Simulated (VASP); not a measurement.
A run of VASP 6.6.1:

Contents of INCAR:

```
SYSTEM = AgB2
PREC = Accurate
ENCUT = 500
EDIFF = 1E-6
ISMEAR = 0
SIGMA = 0.05
LREAL = .FALSE.
LASPH = .TRUE.
NELM = 120
ALGO = Normal
ISIF = 2
LWAVE = .FALSE.
LCHARG = .FALSE.
GGA = PE
NBANDS = 16
GGA_COMPAT = .FALSE.
```

Contents of KPOINTS:

```
regular mesh
0
G
  10 10 8
  0 0 0
```

Contents of POSCAR:

```
AgB2
1.0
    3.0000005162      0.0000000000      0.0000000000
   -1.5000002581      2.5980766584      0.0000000000
    0.0000000000      0.0000000000      3.2399987857
Ag B
1 2
Direct
    0.0000000000      0.0000000000      0.0000000000
    0.3333333333      0.6666666667      0.5000000000
    0.6666666667      0.3333333333      0.5000000000
```

Potentials or basis: VASP PAW PBE potentials, release 64 (Ag, B).

Run with:

```console
$ cat potpaw_PBE.64/Ag/POTCAR potpaw_PBE.64/B/POTCAR > POTCAR
$ mpirun -np 1 vasp_std > vasp.out
```

Hardware: 1 thread of Intel Xeon 8481C, on a shared host.

Q: How long does it take, and how much memory?

A: Run time: 13 s on 1 thread of Intel Xeon 8481C (shared host), peak memory 0.16 GiB. Counts: scf iterations 13, k points 70.
